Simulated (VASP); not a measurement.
# Zn2SnO3 (Immm) in VASP: single point with PBE

Aim: the single point of Zn2SnO3 with PBE.

Everything below comes from runs of VASP 6.6.1. Logs are shortened: lines on timing, memory, paths and dates and some standing lists are left out, and cuts for length are marked.

## Step 1: The cell of the first run

Symmetry: Immm, No. 71, orthorhombic system. The conventional cell has a = 3.023 Å, b = 4.572 Å, c = 11.267 Å, α = 90.00°, β = 90.00°, γ = 90.00°. Zn (site symmetry mm2) has 3 O at 1.84 to 2.28 Å within 2.4 Å. Sn (site symmetry mmm) has 4 O at 2.08 to 2.29 Å within 2.8 Å. O (site symmetry mmm) has 4 Zn at 2.28 Å and 2 Sn at 2.29 Å and 6 O at 3.02 to 3.09 Å within 3.1 Å. Within 2.4 Å of O (site symmetry mm2) lie 1 Zn at 1.84 Å and 1 Sn at 2.08 Å.

## Step 2: Single point, PBE

Contents of INCAR:

```
SYSTEM = Zn2SnO3
PREC = Accurate
ENCUT = 600
EDIFF = 1E-6
ISMEAR = 0
SIGMA = 0.15
LREAL = .False.
LASPH = .True.
NELM = 120
ALGO = Normal
ISIF = 2
LWAVE = .False.
LCHARG = .False.
GGA = PE
NBANDS = 37
GGA_COMPAT = .False.
```

Contents of KPOINTS:

```
regular mesh
0
Gamma
  5 5 5
  0 0 0
```

Contents of POSCAR:

```
Zn2SnO3
1.0
   -1.5116898194      2.2859452457      5.6334375991
    1.5116898194     -2.2859452457      5.6334375991
    1.5116898194      2.2859452457     -5.6334375991
Zn Sn O
2 1 3
Direct
    0.3481295481      0.3481295481      0.0000000000
    0.6518704519      0.6518704519      0.0000000000
    0.0000000000      0.0000000000      0.0000000000
    0.5000000000      0.0000000000      0.5000000000
    0.8152963153      0.8152963153      0.0000000000
    0.1847036847      0.1847036847      0.0000000000
```

Potentials or basis: VASP PAW PBE potentials, release 64 (Zn, Sn_d, O).

Command:

```console
$ cat potpaw_PBE.64/Zn/POTCAR potpaw_PBE.64/Sn_d/POTCAR potpaw_PBE.64/O/POTCAR > POTCAR
$ mpirun -np 1 vasp_std > vasp.out
```

OUTCAR:

```text
SYSTEM = Zn2SnO3
   PREC = Accurate
   ENCUT = 600
   EDIFF = 1E-6
   ISMEAR = 0
   LREAL = .False.
   LASPH = .True.
   NELM = 120
   ISIF = 2
   GGA = PE

 ion  position               nearest neighbor table
   1  0.348  0.348  0.000-   6 1.84   4 2.28   4 2.28   3 3.23   3 3.23   3 3.23   3 3.23
   2  0.652  0.652  0.000-   5 1.84   4 2.28   4 2.28   3 3.23   3 3.23   3 3.23   3 3.23
   3  0.000  0.000  0.000-   5 2.08   6 2.08   4 2.29   4 2.29   2 3.23   2 3.23   2 3.23   2 3.23
                             1 3.23   1 3.23   1 3.23   1 3.23
   4  0.500  0.000  0.500-   2 2.28   1 2.28   2 2.28   1 2.28   3 2.29   3 2.29
   5  0.815  0.815  0.000-   2 1.84   3 2.08
   6  0.185  0.185  0.000-   1 1.84   3 2.08

  LATTYP: Found a body centered orthorhombic cell.
 ALAT       =     3.0233796388
 B/A-ratio  =     1.5121787660
 C/A-ratio  =     3.7265830111

  Lattice vectors:

 A1 = (  -1.5116898194,   2.2859452457,   5.6334375991)
 A2 = (   1.5116898194,  -2.2859452457,   5.6334375991)
 A3 = (   1.5116898194,   2.2859452457,  -5.6334375991)

Analysis of symmetry for initial positions (statically):
=====================================================================
 Subroutine PRICEL returns:
 Original cell was already a primitive cell.

 Routine SETGRP: Setting up the symmetry group for a
 body centered orthorhombic supercell.

 Subroutine GETGRP returns: Found  8 space group operations
 (whereof  8 operations were pure point group operations)
 out of a pool of  8 trial point group operations.

The static configuration has the point symmetry D_2h.

Analysis of symmetry for dynamics (positions and initial velocities):
=====================================================================
 Subroutine PRICEL returns:
 Original cell was already a primitive cell.

 Routine SETGRP: Setting up the symmetry group for a
 body centered orthorhombic supercell.

 Subroutine GETGRP returns: Found  8 space group operations
 (whereof  8 operations were pure point group operations)
 out of a pool of  8 trial point group operations.

The dynamic configuration has the point symmetry D_2h.

 Subroutine INISYM returns: Found  8 space group operations
 (whereof  8 operations are pure point group operations),
 and found     1 'primitive' translations

----------------------------------------------------------------------------------------

                                     Primitive cell

  volume of cell :      77.8685

  direct lattice vectors                    reciprocal lattice vectors
    -1.511689819  2.285945246  5.633437599     0.000000000  0.218727899  0.088755754
     1.511689819 -2.285945246  5.633437599     0.330755684  0.000000000  0.088755754
     1.511689819  2.285945246 -5.633437599     0.330755684  0.218727899  0.000000000

  length of vectors
     6.264692407  6.264692407  6.264692407     0.236049735  0.342457160  0.396536525

  position of ions in fractional coordinates (direct lattice)
     0.348129548  0.348129548  0.000000000
     0.651870452  0.651870452  0.000000000
     0.000000000  0.000000000  0.000000000
     0.500000000  0.000000000  0.500000000
     0.815296315  0.815296315  0.000000000
     0.184703685  0.184703685  0.000000000

  ion indices of the primitive-cell ions
   primitive index   ion index
                 1           1
                 2           2
                 3           3
                 4           4
                 5           5
                 6           6

----------------------------------------------------------------------------------------

 KPOINTS: regular mesh

Automatic generation of k-mesh.
 Grid dimensions read from file:
 generate k-points for:    5    5    5

 Generating k-lattice:

  Cartesian coordinates                     Fractional coordinates (reciprocal lattice)
     0.000000000  0.043745580  0.017751151     0.200000000  0.000000000  0.000000000
     0.066151137  0.000000000  0.017751151     0.000000000  0.200000000  0.000000000
     0.066151137  0.043745580  0.000000000     0.000000000  0.000000000  0.200000000

  Length of vectors
     0.047209947  0.068491432  0.079307305

  Shift w.r.t. Gamma in fractional coordinates (k-lattice)
     0.000000000  0.000000000  0.000000000

 Subroutine IBZKPT returns following result:
 ===========================================

 Found     27 irreducible k-points:

 Following reciprocal coordinates:
            Coordinates               Weight
  0.000000  0.000000  0.000000      1.000000
  0.200000  0.000000 -0.000000      4.000000
  0.400000 -0.000000  0.000000      4.000000
  0.000000  0.200000 -0.000000      4.000000
  0.200000  0.200000 -0.000000      8.000000
  0.400000  0.200000  0.000000      8.000000
[... 16 lines left out ...]
 -0.400000 -0.200000  0.200000      4.000000
 -0.200000 -0.200000  0.200000      2.000000
 [... further k-points ...]
   k-points           NKPTS =     27   k-points in BZ     NKDIM =     27   number of bands    NBANDS=     37
   number of dos      NEDOS =    301   number of ions     NIONS =      6
   total plane-waves  NPLWV = 125000
   dimension x,y,z NGX =    50 NGY =   50 NGZ =   50
   dimension x,y,z NGXF=   100 NGYF=  100 NGZF=  100
   ions per type =               2   1   3
   NGX,Y,Z   is equivalent  to a cutoff of  13.27, 13.27, 13.27 a.u.
   NGXF,Y,Z  is equivalent  to a cutoff of  26.54, 26.54, 26.54 a.u.
 SYSTEM =  Zn2SnO3
   PREC   = accura    normal or accurate (medium, high low for compatibility)
   ISTART =      0    job   : 0-new  1-cont  2-samecut
   ICHARG =      2    charge: 1-file 2-atom 10-const
   ISPIN  =      1    spin polarized calculation?
   LNONCOLLINEAR =      F non collinear calculations
   LSORBIT =      F    spin-orbit coupling
   LASPH  =      T    aspherical Exc in radial PAW
   ENCUT  =  600.0 eV  44.10 Ry    6.64 a.u.  12.51 12.51 12.51*2*pi/ulx,y,z
   NELM   =    120;   NELMIN=  2; NELMDL= -5     # of ELM steps
   EDIFF  = 0.1E-05   stopping-criterion for ELM
   LREAL  =      F    real-space projection
   EDIFFG = 0.1E-04   stopping-criterion for IOM
   NSW    =      0    number of steps for IOM
   IBRION =     -1    ionic relax: 0-MD 1-quasi-New 2-CG
   NFREE  =      0    steps in history (QN), initial steepest desc. (CG)
   ISIF   =      2    stress and relaxation
   ISYM   =      2    0-nonsym 1-usesym 2-fastsym
   POTIM  = 0.5000    time-step for ionic-motion
   TEBEG  =    0.0;   TEEND  =   0.0 temperature during run
   PSTRESS=    0.0 pullay stress
   NELECT =      56.0000    total number of electrons
   NUPDOWN=      -1.0000    fix difference up-down
   EMIN   =  10.00;   EMAX   =-10.00  energy-range for DOS
   EFERMI =   0.00;   METHOD = LEGACY
   ISMEAR =     0;   SIGMA  =   0.15  broadening in eV -4-tet -1-fermi 0-gaus
   EFERMI_NEDOS =   21; number of points for ismear=-14 and -15
   IALGO  =     38    algorithm
   IMIX   =      4    mixing-type and parameters
     AMIX     =   0.40;   BMIX     =  1.00
     AMIX_MAG =   1.60;   BMIX_MAG =  1.00
  volume/ion in A,a.u.               =      12.98        87.58
  Fermi-wavevector in a.u.,A,eV,Ry     =   1.466730  2.771718 29.270171  2.151297
  Thomas-Fermi vector in A             =   2.582433
   LORBIT       =      0    0 simple, 1 ext, 2 COOP (PROOUT), +10 PAW based schemes
   GGA     = PE    functional components
   LHFCALC =     F    Hartree Fock is set to
   AEXX    =    0.0000 exact exchange contribution
   IVDW    =     0    specifies the selected vdW correction
   LEPSILON=     F    determine dielectric tensor
   LRPA    =     F    only Hartree local field effects (RPA)
 non-spin polarized calculation
 Gauss-broadening in eV      SIGMA  =   0.15
  energy-cutoff  :      600.00
  volume of cell :       77.87
 maximum number of plane-waves:      2628
 NGX is ok and might be reduce to    50

 number of electron      56.0000003 magnetization

 Free energy of the ion-electron system (eV)
  ---------------------------------------------------
  ext. energy  EPLUGINS =         0.00000000
  ---------------------------------------------------
  free energy    TOTEN  =       -25.52261829 eV

  energy without entropy =      -25.52261137  energy(sigma->0) =      -25.52261483

 E-fermi :   4.9372     XC(G=0): -11.1805

 val. band max:        4.5473980347   @ k =  -0.2000   0.2000   0.2000
 cond. band min:       5.3165702993   @ k =  -0.4000  -0.4000   0.4000
 fundamental gap:      0.7691722646
 Fermi energy:         4.9371775518

 k-point     1 :       0.0000    0.0000    0.0000
  band No.  band energies     occupation
      1     -16.9430      2.00000
      2     -16.7319      2.00000
      3     -16.4628      2.00000
      4     -16.4083      2.00000
      5     -16.2614      2.00000
      6     -14.5280      2.00000
[... 29 lines left out ...]
     36      15.5682      0.00000
     37      16.6184      0.00000

 k-point     2 :       0.2000    0.0000   -0.0000
  band No.  band energies     occupation
      1     -16.8707      2.00000
      2     -16.7209      2.00000
      3     -16.4653      2.00000
      4     -16.4096      2.00000
      5     -16.2614      2.00000
      6     -14.5416      2.00000
[... 29 lines left out ...]
     36      13.9234      0.00000
     37      16.0239      0.00000

 k-point     3 :       0.4000   -0.0000    0.0000
  band No.  band energies     occupation
      1     -16.7772      2.00000
      2     -16.6660      2.00000
      3     -16.4693      2.00000
      4     -16.4118      2.00000
      5     -16.2613      2.00000
      6     -14.5852      2.00000
[... 29 lines left out ...]
     36      14.2293      0.00000
     37      15.5792      0.00000

 k-point     4 :       0.0000    0.2000   -0.0000
  band No.  band energies     occupation
      1     -16.9176      2.00000
      2     -16.6290      2.00000
      3     -16.4572      2.00000
      4     -16.4570      2.00000
      5     -16.3098      2.00000
      6     -14.3320      2.00000
[... 29 lines left out ...]
     36      13.4052      0.00000
     37      14.9221      0.00000
[... 683 lines left out ...]
      1     -16.7760      2.00000
      2     -16.6654      2.00000
      3     -16.4693      2.00000
      4     -16.4118      2.00000
      5     -16.2613      2.00000
      6     -14.5671      2.00000
[... 29 lines left out ...]
     36      14.2295      0.00000
     37      16.2421      0.00000

 k-point    23 :      -0.4000   -0.2000    0.2000
  band No.  band energies     occupation
      1     -16.8718      2.00000
      2     -16.7146      2.00000
      3     -16.4652      2.00000
      4     -16.4096      2.00000
      5     -16.2614      2.00000
      6     -14.4911      2.00000
[... 29 lines left out ...]
     36      13.6328      0.00000
     37      16.2137      0.00000

 k-point    24 :      -0.2000   -0.2000    0.2000
  band No.  band energies     occupation
      1     -16.9440      2.00000
      2     -16.7266      2.00000
      3     -16.4627      2.00000
      4     -16.4083      2.00000
      5     -16.2614      2.00000
      6     -14.4901      2.00000
[... 29 lines left out ...]
     36      14.7187      0.00000
     37      15.8113      0.00000

 [... further k-points ...]
[... 5 lines left out ...]
  --------------------------------------------------------------------------------------
  -------------------------------------------------------------------------------------
  Total       -0.0535000      0.3403480      0.5481097      0.0000000      0.0000000      0.0000000
  in kB       -1.1007846      7.0028002     11.2775848      0.0000000      0.0000000      0.0000000
  external PRESSURE =       5.7265335 kB  Pullay stress =       0.0000000 kB

 VOLUME and BASIS-vectors are now :
 -----------------------------------------------------------------------------
  energy-cutoff  :      600.00
  volume of cell :       77.87
      direct lattice vectors                 reciprocal lattice vectors
    -1.511689819  2.285945246  5.633437599     0.000000000  0.218727899  0.088755754
     1.511689819 -2.285945246  5.633437599     0.330755684  0.000000000  0.088755754
     1.511689819  2.285945246 -5.633437599     0.330755684  0.218727899  0.000000000

 POSITION                                       TOTAL-FORCE (eV/Angst)
 -----------------------------------------------------------------------------------
      0.00000      0.00000      3.92233        -0.000000     -0.000000      0.116149
      0.00000      0.00000      7.34454         0.000000      0.000000     -0.116149
      0.00000      0.00000      0.00000         0.000000      0.000000     -0.000000
      0.00000      2.28595      0.00000         0.000000      0.000000      0.000000
      0.00000      0.00000      9.18584         0.000000      0.000000      0.172095
      0.00000      0.00000      2.08103        -0.000000     -0.000000     -0.172095
 -----------------------------------------------------------------------------------
    total drift:                               -0.000000      0.000000      0.000000

  FREE ENERGIE OF THE ION-ELECTRON SYSTEM (eV)
  ---------------------------------------------------
  free  energy   TOTEN  =       -25.5226182903 eV

  energy  without entropy=      -25.5226113714  energy(sigma->0) =      -25.52261483
```

Run time: 3.5 min. Hardware: 1 thread of Intel Xeon (Emerald Rapids), shared host; peak memory 0.4 GiB.

Results:

| Property | Result |
| --- | --- |
| Free energy | -25.5226 eV |
| Pressure | 0.6 GPa |
| Largest force | 0.172 eV/Å |
| Band gap on the k mesh | 0.77 eV (least direct gap 1.04 eV) |

Forces on the atoms (eV/Å):
```
Zn   0.000  0.000  0.116
Zn   0.000  0.000 -0.116
Sn   0.000  0.000  0.000
O    0.000  0.000  0.000
O    0.000  0.000  0.172
O    0.000  0.000 -0.172
```

Caveat: the k points lie up to 0.43 Å⁻¹ apart; semilocal functionals underestimate gaps, and a narrow one can read as zero; spin-orbit coupling is left out, which moves the levels of the heavy elements. A k mesh can miss the band edges.
